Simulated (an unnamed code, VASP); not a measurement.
## Y2AlN3 in VASP and in the unnamed code

The input INCAR:

```
PREC = Accurate ; ENCUT = 600
EDIFF = 1E-7 ; ISMEAR = 0
SIGMA = 0.02 ; LREAL = F
LASPH = T ; NELM = 60
ALGO = Normal ; ISIF = 3
LWAVE = F ; LCHARG = F
GGA = PE ; IBRION = 2
NSW = 100 ; EDIFFG = -0.01
```

KPOINTS

```
regular mesh
0
Gamma
  6 6 8
```

The input POSCAR:

```
Y2AlN3
1.0
    5.5898395198      0.0000000000      0.0000000000
   -2.7949197599      4.8409430273      0.0000000000
    0.0000000000      0.0000000000      3.2135767146
Y Al N
2 1 3
Direct
    0.3333333333      0.6666666667      0.0847625319
    0.6666666667      0.3333333333      0.9152374681
    0.0000000000      0.0000000000      0.5000000000
    0.3315876326      0.0000000000      0.5000000000
    0.0000000000      0.3315876326      0.5000000000
    0.6684123674      0.6684123674      0.5000000000
```

Input for the unnamed code:

```yaml
crystal:
  lattice:
    - [5.5898395198, 0.0, 0.0]
    - [-2.7949197599, 4.8409430273, 0.0]
    - [0.0, 0.0, 3.2135767146]
  atoms:
    - { symbol: "Y", position: [0.3333333333, 0.6666666667, 0.0847625319] }
    - { symbol: "Y", position: [0.6666666667, 0.3333333333, 0.9152374681] }
    - { symbol: Al, position: [0.0, 0.0, 0.5] }
    - { symbol: "N", position: [0.3315876326, 0.0, 0.5] }
    - { symbol: "N", position: [0.0, 0.3315876326, 0.5] }
    - { symbol: "N", position: [0.6684123674, 0.6684123674, 0.5] }
basis:
  ecutwfc: 420
kpoints:
  mp_grid: { grid: [6, 6, 8] }
hamiltonian:
  xc: pbe
scf:
  occupations: { method: gaussian, width: 0.02 }
output:
  forces: true
  stress: true
  eigenvalues: true
  write_density: true
  write_potential: true
  elf: true
  volumetric_format: npy
relax:
  adjacent_minimum: "off"
  f_tol: 0.01
  max_steps: 80
  cell: { stress_tol: 0.05 }
```

Alike in both runs: task relaxation of cell and atoms; functional PBE; k mesh 6 × 6 × 8; occupations gaussian, width 0.02 eV; no spin polarisation.

|  | VASP | unnamed code |
| --- | --- | --- |
| version | VASP 6.6.1 | unnamed code |
| potentials or method | VASP PAW PBE potentials, release 64 (Y_sv, Al, N) | scalar-relativistic, plane waves, PAW |
| plane-wave cutoff (eV) | 600 | 420 |
| valence electrons in the cell | 40 | 40 |

The unnamed code gave:

- gap on the k mesh at the Fermi level, each at its own relaxed structure (eV): 1.73
- relaxed volume (Å³/atom): 14.43
- relaxed length of the cell vector where the two differ most in proportion (Å): 3.207

Estimate VASP's values.

gap on the k mesh at the Fermi level, each at its own relaxed structure (eV): 1.71; relaxed volume (Å³/atom): 14.39; relaxed length of the cell vector where the two differ most in proportion (Å): 3.203.

Run times:

- unnamed code: 63 s of wall time on 1 thread of an Intel Xeon Platinum 8488C (Sapphire Rapids), started by `dft run input.yaml --threads 1 --pin off --max-ram 2560MiB --backend cpu --events-out ev --progress --plain --runs-dir out`.

Each run was timed once on a host shared with other jobs, which can slow it. The unnamed code's time covers its whole relaxation, of 7 steps. The unnamed code was a development build.
